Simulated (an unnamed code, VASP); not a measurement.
One calculation of SiTeS, two programs

```
Si Te S
1.0
     4.75354    0.00000    0.00000
     0.00000    4.75354    0.00000
     0.00000    0.00000    3.82311
Si Te S
1 1 1
Direct
  0.00000 0.00000 0.71474
  0.50000 0.50000 0.04017
  0.50000 0.50000 0.55518
```

Alike in both runs: task relaxation of cell and atoms; functional PBE; k mesh 4 × 4 × 4; occupations gaussian, width 0.1 eV; no spin polarisation.

|  | VASP | unnamed code |
| --- | --- | --- |
| version | VASP 6.6.1 | unnamed code |
| potentials or method | VASP PAW PBE potentials, release 64 (Si, Te, S) | scalar-relativistic, plane waves, PAW |
| plane-wave cutoff (eV) | 600 | 420 |
| valence electrons in the cell | 16 | 26 |

The unnamed code gave:

- gap on the k mesh at the Fermi level, each at its own relaxed structure (eV): none
- relaxed volume (Å³/atom): 21.86
- relaxed length of the cell vector where the two differ most in proportion (Å): 3.230

**Question.** What did VASP give for the same quantities?

**Answer.** gap on the k mesh at the Fermi level, each at its own relaxed structure (eV): none; relaxed volume (Å³/atom): 21.78; relaxed length of the cell vector where the two differ most in proportion (Å): 3.223.

A gap of «none» marks a metal or a gap that the smearing closes. VASP's potentials hold 16 valence electrons a cell and the unnamed code's 26, so a difference there can come from the potentials and not from the codes.

The k mesh is coarse, so the values compare programs but aren't converged. Spin-orbit coupling is off throughout. Noted on VASP's run: the volume moved by over 15 %.

How long it took:

- unnamed code: 177 s of wall time on 1 thread of an Intel Xeon at 2.5 GHz (Skylake/Cascade Lake), started by `dft run input.yaml --threads 1 --pin off --max-ram 2560MiB --backend cpu --events-out ev --progress --plain --runs-dir out`.

Each time is that of a single run on a host shared with other jobs, which can slow it. The unnamed code's time covers its whole relaxation, of 32 steps. The unnamed code was a development build.
